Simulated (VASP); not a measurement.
# NdMo (Fm-3m) in VASP: a series of runs

The runs below take NdMo through single point, relaxation of cell and atoms, with PBE.

Program: VASP 6.6.1. These are calculated values, not measurements. Logs are shortened: lines on timing, memory, paths and dates and some standing lists are left out, and cuts for length are marked.

### Step 1. The cell of the first run

Symmetry: Fm-3m, No. 225, cubic system. Conventional cell: a = 5.894 Å, b = 5.894 Å, c = 5.894 Å, α = 90.00°, β = 90.00°, γ = 90.00°. Nd (site symmetry m-3m) has 6 Mo at 2.95 Å within 3.9 Å. Mo (site symmetry m-3m) has 6 Nd at 2.95 Å within 3.9 Å.

The cell was generated, and may not be a known phase.

### Step 2. Single point, PBE

Contents of INCAR:

```
ALGO = Normal
EDIFF = 1E-6
ENCUT = 500
GGA = PE
GGA_COMPAT = False
ISIF = 2
ISMEAR = 0
LASPH = True
LCHARG = False
LMAXMIX = 6
LREAL = False
LWAVE = False
NBANDS = 20
NELM = 200
PREC = Accurate
SIGMA = 0.2
```

Contents of KPOINTS:

```
k-points
0
Gamma
  6 6 6
```

Contents of POSCAR:

```
NdMo
1.0
    0.0000000000      2.9468255011      2.9468255011
    2.9468255011      0.0000000000      2.9468255011
    2.9468255011      2.9468255011      0.0000000000
Nd Mo
1 1
Direct
    0.5000000000      0.5000000000      0.5000000000
    0.0000000000      0.0000000000      0.0000000000
```

Potentials or basis: VASP PAW PBE potentials, release 64 (Nd_3, Mo_sv), 4f in core.

Run with:

```
$ cat potpaw_PBE.64/Nd_3/POTCAR potpaw_PBE.64/Mo_sv/POTCAR > POTCAR
$ mpirun -np 1 vasp_std > vasp.out
```

OUTCAR:

```text
EDIFF = 1E-6
   ENCUT = 500
   GGA = PE
   ISIF = 2
   ISMEAR = 0
   LASPH = True
   LREAL = False
   NELM = 200
   PREC = Accurate

 ion  position               nearest neighbor table
   1  0.500  0.500  0.500-   2 2.95   2 2.95   2 2.95   2 2.95   2 2.95   2 2.95
   2  0.000  0.000  0.000-   1 2.95   1 2.95   1 2.95   1 2.95   1 2.95   1 2.95

  LATTYP: Found a face centered cubic cell.
 ALAT       =     5.8936510022

  Lattice vectors:

 A1 = (   0.0000000000,   2.9468255011,   2.9468255011)
 A2 = (   2.9468255011,   0.0000000000,   2.9468255011)
 A3 = (   2.9468255011,   2.9468255011,   0.0000000000)

Analysis of symmetry for initial positions (statically):
=====================================================================
 Subroutine PRICEL returns:
 Original cell was already a primitive cell.

 Routine SETGRP: Setting up the symmetry group for a
 face centered cubic supercell.

 Subroutine GETGRP returns: Found 48 space group operations
 (whereof 48 operations were pure point group operations)
 out of a pool of 48 trial point group operations.

The static configuration has the point symmetry O_h .

Analysis of symmetry for dynamics (positions and initial velocities):
=====================================================================
 Subroutine PRICEL returns:
 Original cell was already a primitive cell.

 Routine SETGRP: Setting up the symmetry group for a
 face centered cubic supercell.

 Subroutine GETGRP returns: Found 48 space group operations
 (whereof 48 operations were pure point group operations)
 out of a pool of 48 trial point group operations.

The dynamic configuration has the point symmetry O_h .

 Subroutine INISYM returns: Found 48 space group operations
 (whereof 48 operations are pure point group operations),
 and found     1 'primitive' translations

----------------------------------------------------------------------------------------

                                     Primitive cell

  volume of cell :      51.1792

  direct lattice vectors                    reciprocal lattice vectors
     0.000000000  2.946825501  2.946825501    -0.169674112  0.169674112  0.169674112
     2.946825501  0.000000000  2.946825501     0.169674112 -0.169674112  0.169674112
     2.946825501  2.946825501  0.000000000     0.169674112  0.169674112 -0.169674112

  length of vectors
     4.167440590  4.167440590  4.167440590     0.293884183  0.293884183  0.293884183

  position of ions in fractional coordinates (direct lattice)
     0.500000000  0.500000000  0.500000000
     0.000000000  0.000000000  0.000000000

  ion indices of the primitive-cell ions
   primitive index   ion index
                 1           1
                 2           2

----------------------------------------------------------------------------------------

 KPOINTS: k-points

Automatic generation of k-mesh.
 Grid dimensions read from file:
 generate k-points for:    6    6    6

 Generating k-lattice:

  Cartesian coordinates                     Fractional coordinates (reciprocal lattice)
    -0.028279019  0.028279019  0.028279019     0.166666667  0.000000000  0.000000000
     0.028279019 -0.028279019  0.028279019     0.000000000  0.166666667  0.000000000
     0.028279019  0.028279019 -0.028279019     0.000000000  0.000000000  0.166666667

  Length of vectors
     0.048980697  0.048980697  0.048980697

  Shift w.r.t. Gamma in fractional coordinates (k-lattice)
     0.000000000  0.000000000  0.000000000

 Subroutine IBZKPT returns following result:
 ===========================================

 Found     16 irreducible k-points:

 Following reciprocal coordinates:
            Coordinates               Weight
  0.000000  0.000000  0.000000      1.000000
  0.166667  0.000000  0.000000      8.000000
  0.333333  0.000000  0.000000      8.000000
  0.500000  0.000000  0.000000      4.000000
  0.166667  0.166667  0.000000      6.000000
  0.333333  0.166667  0.000000     24.000000
[... 8 lines left out ...]
 -0.333333  0.333333  0.166667     24.000000
 -0.333333  0.500000  0.166667     12.000000
   k-points           NKPTS =     16   k-points in BZ     NKDIM =     16   number of bands    NBANDS=     20
   number of dos      NEDOS =    301   number of ions     NIONS =      2
   total plane-waves  NPLWV =  27000
   dimension x,y,z NGX =    30 NGY =   30 NGZ =   30
   dimension x,y,z NGXF=    60 NGYF=   60 NGZF=   60
   ions per type =               1   1
   NGX,Y,Z   is equivalent  to a cutoff of  11.97, 11.97, 11.97 a.u.
   NGXF,Y,Z  is equivalent  to a cutoff of  23.93, 23.93, 23.93 a.u.
 SYSTEM =  unknown system
   PREC   = accura    normal or accurate (medium, high low for compatibility)
   ISTART =      0    job   : 0-new  1-cont  2-samecut
   ICHARG =      2    charge: 1-file 2-atom 10-const
   ISPIN  =      1    spin polarized calculation?
   LNONCOLLINEAR =      F non collinear calculations
   LSORBIT =      F    spin-orbit coupling
   LASPH  =      T    aspherical Exc in radial PAW
   ENCUT  =  500.0 eV  36.75 Ry    6.06 a.u.   7.60  7.60  7.60*2*pi/ulx,y,z
   NELM   =    200;   NELMIN=  2; NELMDL= -5     # of ELM steps
   EDIFF  = 0.1E-05   stopping-criterion for ELM
   LREAL  =      F    real-space projection
   EDIFFG = 0.1E-04   stopping-criterion for IOM
   NSW    =      0    number of steps for IOM
   IBRION =     -1    ionic relax: 0-MD 1-quasi-New 2-CG
   NFREE  =      0    steps in history (QN), initial steepest desc. (CG)
   ISIF   =      2    stress and relaxation
   ISYM   =      2    0-nonsym 1-usesym 2-fastsym
   POTIM  = 0.5000    time-step for ionic-motion
   TEBEG  =    0.0;   TEEND  =   0.0 temperature during run
   PSTRESS=    0.0 pullay stress
   NELECT =      25.0000    total number of electrons
   NUPDOWN=      -1.0000    fix difference up-down
   EMIN   =  10.00;   EMAX   =-10.00  energy-range for DOS
   EFERMI =   0.00;   METHOD = LEGACY
   ISMEAR =     0;   SIGMA  =   0.20  broadening in eV -4-tet -1-fermi 0-gaus
   EFERMI_NEDOS =   21; number of points for ismear=-14 and -15
   IALGO  =     38    algorithm
   IMIX   =      4    mixing-type and parameters
     AMIX     =   0.40;   BMIX     =  1.00
     AMIX_MAG =   1.60;   BMIX_MAG =  1.00
  volume/ion in A,a.u.               =      25.59       172.69
  Fermi-wavevector in a.u.,A,eV,Ry     =   1.289309  2.436441 22.617212  1.662318
  Thomas-Fermi vector in A             =   2.421210
   LORBIT       =      0    0 simple, 1 ext, 2 COOP (PROOUT), +10 PAW based schemes
   GGA     = PE    functional components
   LHFCALC =     F    Hartree Fock is set to
   AEXX    =    0.0000 exact exchange contribution
   IVDW    =     0    specifies the selected vdW correction
   LEPSILON=     F    determine dielectric tensor
   LRPA    =     F    only Hartree local field effects (RPA)
 non-spin polarized calculation
 Gauss-broadening in eV      SIGMA  =   0.20
  energy-cutoff  :      500.00
  volume of cell :       51.18
 maximum number of plane-waves:      1315
   NGX = 15   NGY = 15   NGZ = 15

 number of electron      25.0000002 magnetization

 Free energy of the ion-electron system (eV)
  ---------------------------------------------------
  ext. energy  EPLUGINS =         0.00000000
  ---------------------------------------------------
  free energy    TOTEN  =       -12.74127383 eV

  energy without entropy =      -12.67078040  energy(sigma->0) =      -12.70602711

 E-fermi :   5.3666     XC(G=0): -10.7943

 val. band max:        5.3608520767   @ k =   0.5000   0.3333   0.1667
 cond. band min:       5.5210927065   @ k =   0.5000   0.3333   0.1667
 fundamental gap:      0.1602406297
 Fermi energy:         5.3665705106

 k-point     1 :       0.0000    0.0000    0.0000
  band No.  band energies     occupation
      1     -54.8879      2.00000
      2     -31.3544      2.00000
      3     -29.0352      2.00000
      4     -29.0352      2.00000
      5     -29.0352      2.00000
      6     -12.4562      2.00000
[... 12 lines left out ...]
     19      13.3771      0.00000
     20      13.3771      0.00000

 k-point     2 :       0.1667    0.0000    0.0000
  band No.  band energies     occupation
      1     -54.8876      2.00000
      2     -31.3628      2.00000
      3     -29.0356      2.00000
      4     -29.0356      2.00000
      5     -29.0212      2.00000
      6     -12.5677      2.00000
[... 12 lines left out ...]
     19      11.7411      0.00000
     20      13.1634      0.00000

 k-point     3 :       0.3333    0.0000    0.0000
  band No.  band energies     occupation
      1     -54.8868      2.00000
      2     -31.3792      2.00000
      3     -29.0364      2.00000
      4     -29.0364      2.00000
      5     -28.9935      2.00000
      6     -12.7804      2.00000
[... 12 lines left out ...]
     19      10.4199      0.00000
     20      12.7587      0.00000

 k-point     4 :       0.5000    0.0000    0.0000
  band No.  band energies     occupation
      1     -54.8865      2.00000
      2     -31.3873      2.00000
      3     -29.0368      2.00000
      4     -29.0368      2.00000
      5     -28.9798      2.00000
      6     -12.8821      2.00000
[... 12 lines left out ...]
     19       9.7726      0.00000
     20      11.3379      0.00000

 k-point     5 :       0.1667    0.1667    0.0000
  band No.  band energies     occupation
      1     -54.8875      2.00000
      2     -31.3609      2.00000
      3     -29.0380      2.00000
      4     -29.0380      2.00000
      5     -29.0194      2.00000
      6     -12.6065      2.00000
[... 12 lines left out ...]
     19      13.3921      0.00000
     20      13.6611      0.00000
[... 169 lines left out ...]
      6     -12.7571      2.00000
[... 12 lines left out ...]
     19      11.3083      0.00000
     20      11.3083      0.00000

 k-point    14 :       0.5000    0.3333    0.1667
  band No.  band energies     occupation
      1     -54.8864      2.00000
      2     -31.3580      2.00000
      3     -29.0474      2.00000
      4     -29.0418      2.00000
      5     -29.0118      2.00000
      6     -12.7684      2.00000
[... 12 lines left out ...]
     19      10.8321      0.00000
     20      13.8690      0.00000

 k-point    15 :      -0.3333    0.3333    0.1667
  band No.  band energies     occupation
      1     -54.8862      2.00000
      2     -31.3542      2.00000
      3     -29.0501      2.00000
      4     -29.0466      2.00000
      5     -29.0106      2.00000
      6     -12.7553      2.00000
[... 12 lines left out ...]
     19      11.2980      0.00000
     20      11.9587      0.00000

 k-point    16 :      -0.3333    0.5000    0.1667
  band No.  band energies     occupation
      1     -54.8861      2.00000
      2     -31.3383      2.00000
      3     -29.0584      2.00000
      4     -29.0506      2.00000
      5     -29.0241      2.00000
      6     -12.7142      2.00000
[... 12 lines left out ...]
     19      11.1580      0.00000
     20      11.7315      0.00000

------------------------ aborting loop because EDIFF is reached ----------------------------------------

  FORCE on cell =-STRESS in cart. coord.  units (eV):
  Direction    XX          YY          ZZ          XY          YZ          ZX
  --------------------------------------------------------------------------------------
  -------------------------------------------------------------------------------------
  Total        0.0691216      0.0691216      0.0691216      0.0000000      0.0000000      0.0000000
  in kB        2.1638698      2.1638698      2.1638698      0.0000000      0.0000000      0.0000000
  external PRESSURE =       2.1638698 kB  Pullay stress =       0.0000000 kB

 VOLUME and BASIS-vectors are now :
 -----------------------------------------------------------------------------
  energy-cutoff  :      500.00
  volume of cell :       51.18
      direct lattice vectors                 reciprocal lattice vectors
     0.000000000  2.946825501  2.946825501    -0.169674112  0.169674112  0.169674112
     2.946825501  0.000000000  2.946825501     0.169674112 -0.169674112  0.169674112
     2.946825501  2.946825501  0.000000000     0.169674112  0.169674112 -0.169674112

 POSITION                                       TOTAL-FORCE (eV/Angst)
 -----------------------------------------------------------------------------------
      2.94683      2.94683      2.94683        -0.000000      0.000000     -0.000000
      0.00000      0.00000      0.00000         0.000000     -0.000000      0.000000
 -----------------------------------------------------------------------------------
    total drift:                               -0.000000      0.000000      0.000000

  FREE ENERGIE OF THE ION-ELECTRON SYSTEM (eV)
  ---------------------------------------------------
  free  energy   TOTEN  =       -12.7412738297 eV

  energy  without entropy=      -12.6707803981  energy(sigma->0) =      -12.70602711
```

It took 13 s on 1 thread of Intel Xeon Platinum 8488C (Sapphire Rapids), shared host; peak memory 0.17 GiB.

What came out:

```yaml
Free_energy: -12.7413 eV
Pressure: 0.2 GPa
Band_gap_on_the_k_mesh: zero (an odd number of electrons rules out a gap without spin polarisation)
```

Caveat: spin-orbit coupling is left out, which moves the levels of the heavy elements; the 4f electrons are frozen in the core, so they carry no moment and show no levels. Spin polarisation is off, so any magnetic state and its effect on volume and gap are missing.

(Continued in part 2 of 2.)

The gap in the log of VASP goes by the Fermi energy; the results here count the filled bands.